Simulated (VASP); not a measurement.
Wanted: the native input for a VASP 6.6.1 run.

* Task: single point
* Functional: revPBE
* Potentials or basis: VASP PAW PBE potentials, release 64 (Hg, Se)
* Cutoff: 400 eV
* k mesh: 10 × 10 × 1
* Occupations: fermi-dirac, width 0.03 eV
* Spin: no spin polarisation
* Dipole correction: yes
* Further INCAR settings: ALGO = Normal; EDIFF = 1e-06; NBANDS = 16; NELMDL = -8

The structure of HgSe lies in POSCAR:

```
HgSe
1.0
    3.5467416340      0.0000000000      0.0000000000
    0.0000000000      3.5467416340      0.0000000000
    0.0000000000      0.0000000000     16.0000000000
Hg Se
1 1
Direct
    0.0000000000      0.0000000000      0.5000000000
    0.5000000000      0.5000000000      0.5000000000
```

The input as run:

INCAR

```
PREC = Accurate
ENCUT = 400
EDIFF = 1E-6
ISMEAR = -1
SIGMA = 0.03
LREAL = False
LASPH = True
NELM = 120
ALGO = Normal
ISIF = 2
LWAVE = False
LCHARG = True
LDIPOL = True
IDIPOL = 3
DIPOL = 0.5 0.5 0.500
GGA = RE
LELF = True
LVHAR = True
LVACPOTAV = True
NBANDS = 16
GGA_COMPAT = False
NELMDL = -8
```

KPOINTS

```
Automatic mesh
0
Gamma
  10 10 1
```

Potentials or basis: VASP PAW PBE potentials, release 64 (Hg, Se).

The run is started by

```console
$ cat potpaw_PBE.64/Hg/POTCAR potpaw_PBE.64/Se/POTCAR > POTCAR
$ mpirun -np 1 vasp_std > vasp.out
```

It gave:

```yaml
Band_gap_on_the_k_mesh: zero (bands 9 and 10 overlap by 3.12 eV)
```

Caveat: spin-orbit coupling is left out, which moves the levels of the heavy elements.

It took 92 s on 1 thread of Intel(R) Xeon(R) Processor (Emerald Rapids) (shared host), peak memory 0.26 GiB.
